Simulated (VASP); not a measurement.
# MgS (F-43m) in VASP: single point with PBEsol

Aim: the single point of MgS with PBEsol.

Everything below comes from runs of VASP 6.6.1. Logs are shortened: lines on timing, memory, paths and dates and some standing lists are left out, and cuts for length are marked.

## Step 1: The cell of the first run

Symmetry: F-43m, No. 216, cubic system. Conventional cell: a = 5.652 Å, b = 5.652 Å, c = 5.652 Å, α = 90.00°, β = 90.00°, γ = 90.00°. Within 3.2 Å of Mg (site symmetry -43m) lie 4 S at 2.45 Å. S (site symmetry -43m) has 4 Mg at 2.45 Å within 3.2 Å.

## Step 2: Single point, PBEsol

INCAR reads:

```
SYSTEM = MgS
PREC     = Accurate       ! precision mode
ENCUT    = 600            ! plane-wave cutoff, eV
EDIFF    = 1E-6           ! SCF threshold, eV
ISMEAR   = 0              ! smearing method
SIGMA    = 0.02           ! smearing width, eV
LREAL    = .False.        ! projectors in reciprocal space
LASPH    = .True.         ! aspherical terms in the spheres
NELM     = 120            ! most SCF steps
ALGO     = Normal         ! electronic algorithm
ISIF     = 2              ! what is computed and relaxed
LWAVE    = .False.        ! write WAVECAR
LCHARG   = .False.        ! write CHGCAR
GGA      = PS             ! functional
NBANDS   = 16             ! bands
GGA_COMPAT= .False.
```

KPOINTS reads:

```
regular mesh
0
Gamma
  6 4 6
  0 0 0
```

POSCAR reads:

```
MgS
1.0
    3.9962471766      0.0000000000      0.0000000000
    0.0000000000      5.6515469706      0.0000000000
    0.0000000000      0.0000000000      3.9962471766
Mg S
2 2
Direct
    0.0000000000      0.0000000000      0.0000000000
    0.5000000000      0.5000000000      0.5000000000
    0.5000000000      0.2500000000      0.0000000000
    0.0000000000      0.7500000000      0.5000000000
```

Potentials or basis: VASP PAW PBE potentials, release 64 (Mg, S).

Run with:

```sh
$ cat potpaw_PBE.64/Mg/POTCAR potpaw_PBE.64/S/POTCAR > POTCAR
$ mpirun -np 1 vasp_std > vasp.out
```

OUTCAR:

```text
SYSTEM = MgS
   PREC = Accurate
   ENCUT = 600
   EDIFF = 1E-6
   ISMEAR = 0
   LREAL = .False.
   LASPH = .True.
   NELM = 120
   ISIF = 2
   GGA = PS

 ion  position               nearest neighbor table
   1  0.000  0.000  0.000-   3 2.45   4 2.45   4 2.45   3 2.45
   2  0.500  0.500  0.500-   3 2.45   4 2.45   3 2.45   4 2.45
   3  0.500  0.250  0.000-   1 2.45   2 2.45   2 2.45   1 2.45
   4  0.000  0.750  0.500-   1 2.45   2 2.45   1 2.45   2 2.45

  LATTYP: Found a simple tetragonal cell.
 ALAT       =     3.9962471766
 C/A-ratio  =     1.4142135661

  Lattice vectors:

 A1 = (  -3.9962471766,   0.0000000000,   0.0000000000)
 A2 = (   0.0000000000,   0.0000000000,   3.9962471766)
 A3 = (   0.0000000000,   5.6515469706,   0.0000000000)

Analysis of symmetry for initial positions (statically):
=====================================================================
 Subroutine PRICEL returns following result:

  LATTYP: Found a face centered cubic cell.
 ALAT       =     5.6515469632

  Lattice vectors:

 A1 = (  -1.9981235883,   2.8257734853,   1.9981235883)
 A2 = (   0.0000000000,   0.0000000000,   3.9962471766)
 A3 = (   1.9981235883,   2.8257734853,   1.9981235883)

   2 primitive cells build up your supercell.

 Routine SETGRP: Setting up the symmetry group for a
 simple tetragonal supercell.

 Subroutine GETGRP returns: Found  8 space group operations
 (whereof  8 operations were pure point group operations)
 out of a pool of 16 trial point group operations.

The static configuration has the point symmetry D_2d.

Analysis of symmetry for dynamics (positions and initial velocities):
=====================================================================
 Subroutine PRICEL returns following result:

  LATTYP: Found a face centered cubic cell.
 ALAT       =     5.6515469632

  Lattice vectors:

 A1 = (  -1.9981235883,   2.8257734853,   1.9981235883)
 A2 = (   0.0000000000,   0.0000000000,   3.9962471766)
 A3 = (   1.9981235883,   2.8257734853,   1.9981235883)

   2 primitive cells build up your supercell.

 Routine SETGRP: Setting up the symmetry group for a
 simple tetragonal supercell.

 Subroutine GETGRP returns: Found  8 space group operations
 (whereof  8 operations were pure point group operations)
 out of a pool of 16 trial point group operations.

The dynamic configuration has the point symmetry D_2d.

 Subroutine INISYM returns: Found  8 space group operations
 (whereof  8 operations are pure point group operations),
 and found     2 'primitive' translations

----------------------------------------------------------------------------------------

                                     Primitive cell

  volume of cell :      45.1276

  direct lattice vectors                    reciprocal lattice vectors
    -1.998123588  2.825773485  1.998123588    -0.250234772  0.176942704  0.000000000
     0.000000000  0.000000000  3.996247177     0.000000000 -0.176942704  0.250234772
     1.998123588  2.825773485  1.998123588     0.250234772  0.176942704  0.000000000

  length of vectors
     3.996247182  3.996247177  3.996247182     0.306473753  0.306473753  0.306473753

  position of ions in fractional coordinates (direct lattice)
     0.000000000  0.000000000  0.000000000
     0.750000000  0.750000000  0.750000000

  ion indices of the primitive-cell ions
   primitive index   ion index
                 1           1
                 2           3

----------------------------------------------------------------------------------------

 KPOINTS: regular mesh

Automatic generation of k-mesh.
 Grid dimensions read from file:
 generate k-points for:    6    4    6

 Generating k-lattice:

  Cartesian coordinates                     Fractional coordinates (reciprocal lattice)
     0.041705795  0.000000000  0.000000000     0.166666667  0.000000000  0.000000000
     0.000000000  0.044235676  0.000000000     0.000000000  0.250000000  0.000000000
     0.000000000  0.000000000  0.041705795     0.000000000  0.000000000  0.166666667

  Length of vectors
     0.041705795  0.044235676  0.041705795

  Shift w.r.t. Gamma in fractional coordinates (k-lattice)
     0.000000000  0.000000000  0.000000000

 Subroutine IBZKPT returns following result:
 ===========================================

 Found     30 irreducible k-points:

 Following reciprocal coordinates:
            Coordinates               Weight
  0.000000  0.000000  0.000000      1.000000
  0.166667  0.000000  0.000000      4.000000
  0.333333  0.000000  0.000000      4.000000
  0.500000  0.000000  0.000000      2.000000
  0.000000  0.250000  0.000000      2.000000
  0.166667  0.250000  0.000000      8.000000
[... 16 lines left out ...]
  0.500000  0.000000  0.333333      4.000000
  0.333333  0.250000  0.333333      8.000000
 [... further k-points ...]
   k-points           NKPTS =     30   k-points in BZ     NKDIM =     30   number of bands    NBANDS=     16
   number of dos      NEDOS =    301   number of ions     NIONS =      4
   total plane-waves  NPLWV =  49152
   dimension x,y,z NGX =    32 NGY =   48 NGZ =   32
   dimension x,y,z NGXF=    64 NGYF=   96 NGZF=   64
   ions per type =               2   2
   NGX,Y,Z   is equivalent  to a cutoff of  13.31, 14.12, 13.31 a.u.
   NGXF,Y,Z  is equivalent  to a cutoff of  26.62, 28.24, 26.62 a.u.
 SYSTEM =  MgS
   PREC   = accura    normal or accurate (medium, high low for compatibility)
   ISTART =      0    job   : 0-new  1-cont  2-samecut
   ICHARG =      2    charge: 1-file 2-atom 10-const
   ISPIN  =      1    spin polarized calculation?
   LNONCOLLINEAR =      F non collinear calculations
   LSORBIT =      F    spin-orbit coupling
   LASPH  =      T    aspherical Exc in radial PAW
   ENCUT  =  600.0 eV  44.10 Ry    6.64 a.u.   7.98 11.29  7.98*2*pi/ulx,y,z
   NELM   =    120;   NELMIN=  2; NELMDL= -5     # of ELM steps
   EDIFF  = 0.1E-05   stopping-criterion for ELM
   LREAL  =      F    real-space projection
   EDIFFG = 0.1E-04   stopping-criterion for IOM
   NSW    =      0    number of steps for IOM
   IBRION =     -1    ionic relax: 0-MD 1-quasi-New 2-CG
   NFREE  =      0    steps in history (QN), initial steepest desc. (CG)
   ISIF   =      2    stress and relaxation
   ISYM   =      2    0-nonsym 1-usesym 2-fastsym
   POTIM  = 0.5000    time-step for ionic-motion
   TEBEG  =    0.0;   TEEND  =   0.0 temperature during run
   PSTRESS=    0.0 pullay stress
   NELECT =      16.0000    total number of electrons
   NUPDOWN=      -1.0000    fix difference up-down
   EMIN   =  10.00;   EMAX   =-10.00  energy-range for DOS
   EFERMI =   0.00;   METHOD = LEGACY
   ISMEAR =     0;   SIGMA  =   0.02  broadening in eV -4-tet -1-fermi 0-gaus
   EFERMI_NEDOS =   21; number of points for ismear=-14 and -15
   IALGO  =     38    algorithm
   IMIX   =      4    mixing-type and parameters
     AMIX     =   0.40;   BMIX     =  1.00
     AMIX_MAG =   1.60;   BMIX_MAG =  1.00
  volume/ion in A,a.u.               =      22.56       152.27
  Fermi-wavevector in a.u.,A,eV,Ry     =   0.919653  1.737893 11.507294  0.845762
  Thomas-Fermi vector in A             =   2.044871
   LORBIT       =      0    0 simple, 1 ext, 2 COOP (PROOUT), +10 PAW based schemes
   GGA     = PS    functional components
   LHFCALC =     F    Hartree Fock is set to
   AEXX    =    0.0000 exact exchange contribution
   IVDW    =     0    specifies the selected vdW correction
   LEPSILON=     F    determine dielectric tensor
   LRPA    =     F    only Hartree local field effects (RPA)
 non-spin polarized calculation
 Gauss-broadening in eV      SIGMA  =   0.02
  energy-cutoff  :      600.00
  volume of cell :       90.26
 maximum number of plane-waves:      3080
 NGX is ok and might be reduce to    32

 number of electron      16.0000001 magnetization

 Free energy of the ion-electron system (eV)
  ---------------------------------------------------
  ext. energy  EPLUGINS =         0.00000000
  ---------------------------------------------------
  free energy    TOTEN  =       -17.83575875 eV

  energy without entropy =      -17.83575875  energy(sigma->0) =      -17.83575875

 E-fermi :   1.1603     XC(G=0):  -8.5978

 val. band max:        1.0353312146   @ k =   0.0000   0.0000   0.0000
 cond. band min:       4.3581501408   @ k =   0.0000   0.0000   0.0000
 fundamental gap:      3.3228189262
 Fermi energy:         1.1603177384

 k-point     1 :       0.0000    0.0000    0.0000
  band No.  band energies     occupation
      1     -10.2520      2.00000
      2      -9.3239      2.00000
      3      -1.8321      2.00000
      4      -0.0200      2.00000
      5      -0.0200      2.00000
      6       1.0353      2.00000
[... 8 lines left out ...]
     15      11.8304      0.00000
     16      11.8305      0.00000

 k-point     2 :       0.1667    0.0000    0.0000
  band No.  band energies     occupation
      1     -10.1461      2.00000
      2      -9.3239      2.00000
      3      -1.6692      2.00000
      4      -0.5272      2.00000
      5       0.0840      2.00000
      6       0.2847      2.00000
[... 8 lines left out ...]
     15      10.9272      0.00000
     16      11.2360      0.00000

 k-point     3 :       0.3333    0.0000    0.0000
  band No.  band energies     occupation
      1      -9.8748      2.00000
      2      -9.3766      2.00000
      3      -1.4149      2.00000
      4      -1.0074      2.00000
      5      -0.8222      2.00000
      6       0.3303      2.00000
[... 8 lines left out ...]
     15       9.9122      0.00000
     16      10.2335      0.00000

 k-point     4 :       0.5000    0.0000    0.0000
  band No.  band energies     occupation
      1      -9.5693      2.00000
      2      -9.5693      2.00000
      3      -1.4441      2.00000
      4      -1.4441      2.00000
      5      -0.3959      2.00000
      6      -0.3959      2.00000
[... 8 lines left out ...]
     15       9.6778      0.00000
     16       9.6778      0.00000

 k-point     5 :       0.0000    0.2500    0.0000
  band No.  band energies     occupation
      1     -10.1325      2.00000
      2      -9.4796      2.00000
      3      -1.5418      2.00000
      4       0.1103      2.00000
      5       0.1103      2.00000
      6       0.3320      2.00000
[... 8 lines left out ...]
     15      10.3546      0.00000
     16      10.8838      0.00000

 k-point     6 :       0.1667    0.2500    0.0000
  band No.  band energies     occupation
      1     -10.0372      2.00000
      2      -9.4574      2.00000
      3      -1.5657      2.00000
      4      -0.3481      2.00000
      5      -0.2059      2.00000
      6       0.2031      2.00000
[... 8 lines left out ...]
     15       9.8593      0.00000
     16      10.8426      0.00000
[... 267 lines left out ...]
 k-point    21 :       0.5000    0.5000    0.1667
  band No.  band energies     occupation
      1      -9.4942      2.00000
      2      -9.4942      2.00000
      3      -2.0006      2.00000
      4      -2.0006      2.00000
      5       0.1557      2.00000
      6       0.1557      2.00000
[... 8 lines left out ...]
     15       9.9194      0.00000
     16       9.9194      0.00000

 k-point    22 :       0.3333    0.0000    0.3333
  band No.  band energies     occupation
      1      -9.5847      2.00000
      2      -9.3169      2.00000
      3      -1.5177      2.00000
      4      -1.3263      2.00000
      5      -0.5611      2.00000
      6      -0.2615      2.00000
[... 8 lines left out ...]
     15      10.3771      0.00000
     16      11.4502      0.00000

 k-point    23 :       0.5000    0.0000    0.3333
  band No.  band energies     occupation
      1      -9.3886      2.00000
      2      -9.3886      2.00000
      3      -1.6539      2.00000
      4      -1.6539      2.00000
      5      -0.1218      2.00000
      6      -0.1218      2.00000
[... 8 lines left out ...]
     15      12.1134      0.00000
     16      12.1134      0.00000

 k-point    24 :       0.3333    0.2500    0.3333
  band No.  band energies     occupation
      1      -9.5412      2.00000
      2      -9.3512      2.00000
      3      -1.4174      2.00000
      4      -1.4141      2.00000
      5      -1.0026      2.00000
      6      -0.1108      2.00000
[... 8 lines left out ...]
     15      10.6451      0.00000
     16      11.0753      0.00000

 [... further k-points ...]
[... 5 lines left out ...]
  --------------------------------------------------------------------------------------
  -------------------------------------------------------------------------------------
  Total       -0.0316780     -0.0360681     -0.0316780      0.0000000      0.0000000      0.0000000
  in kB       -0.5623359     -0.6402674     -0.5623359      0.0000000      0.0000000      0.0000000
  external PRESSURE =      -0.5883131 kB  Pullay stress =       0.0000000 kB

 VOLUME and BASIS-vectors are now :
 -----------------------------------------------------------------------------
  energy-cutoff  :      600.00
  volume of cell :       90.26
      direct lattice vectors                 reciprocal lattice vectors
     3.996247177  0.000000000  0.000000000     0.250234772  0.000000000  0.000000000
     0.000000000  5.651546971  0.000000000     0.000000000  0.176942704  0.000000000
     0.000000000  0.000000000  3.996247177     0.000000000  0.000000000  0.250234772

 POSITION                                       TOTAL-FORCE (eV/Angst)
 -----------------------------------------------------------------------------------
      0.00000      0.00000      0.00000        -0.000000     -0.000000     -0.000000
      1.99812      2.82577      1.99812        -0.000000     -0.000000     -0.000000
      1.99812      1.41289      0.00000        -0.000000      0.000000      0.000000
      0.00000      4.23866      1.99812         0.000000      0.000000     -0.000000
 -----------------------------------------------------------------------------------
    total drift:                                0.000000      0.000000      0.000000

  FREE ENERGIE OF THE ION-ELECTRON SYSTEM (eV)
  ---------------------------------------------------
  free  energy   TOTEN  =       -17.8357587543 eV

  energy  without entropy=      -17.8357587543  energy(sigma->0) =      -17.83575875
```

Wall time 33 s (1 thread of Intel Xeon 8481C, shared host); peak memory 0.23 GiB.

Results:

```yaml
Free_energy: -17.8358 eV
Pressure: -0.1 GPa
Band_gap_on_the_k_mesh: 3.32 eV
```

Levels at points of the mesh, in eV from the valence-band top:
| k point | band 5 | band 6 | band 7 | band 8 | band 9 | band 10 | band 11 | band 12 |
| --- | --- | --- | --- | --- | --- | --- | --- | --- |
| (0.00, 0.00, 0.00) | -1.06 | 0.00 | 0.00 | 0.00 | 3.32 | 3.71 | 5.55 | 7.89 |
| (0.50, 0.00, 0.00) | -1.43 | -1.43 | -0.35 | -0.35 | 6.28 | 6.28 | 6.71 | 6.71 |
| (0.00, 0.50, 0.00) | -0.58 | -0.58 | -0.58 | -0.58 | 5.03 | 5.03 | 6.45 | 6.45 |
| (0.50, 0.50, 0.00) | -0.33 | -0.33 | -0.33 | -0.33 | 5.01 | 5.01 | 7.55 | 7.55 |
| (0.50, 0.00, 0.50) | -1.06 | -1.06 | -1.06 | -1.06 | 3.71 | 3.71 | 5.55 | 5.55 |
| (0.50, 0.50, 0.50) | -1.89 | -1.89 | -1.37 | -1.37 | 5.39 | 5.39 | 7.92 | 7.92 |

Caveat: the PAW data sets were made with another functional, which shifts forces and pressure a little. A k mesh can miss the band edges.
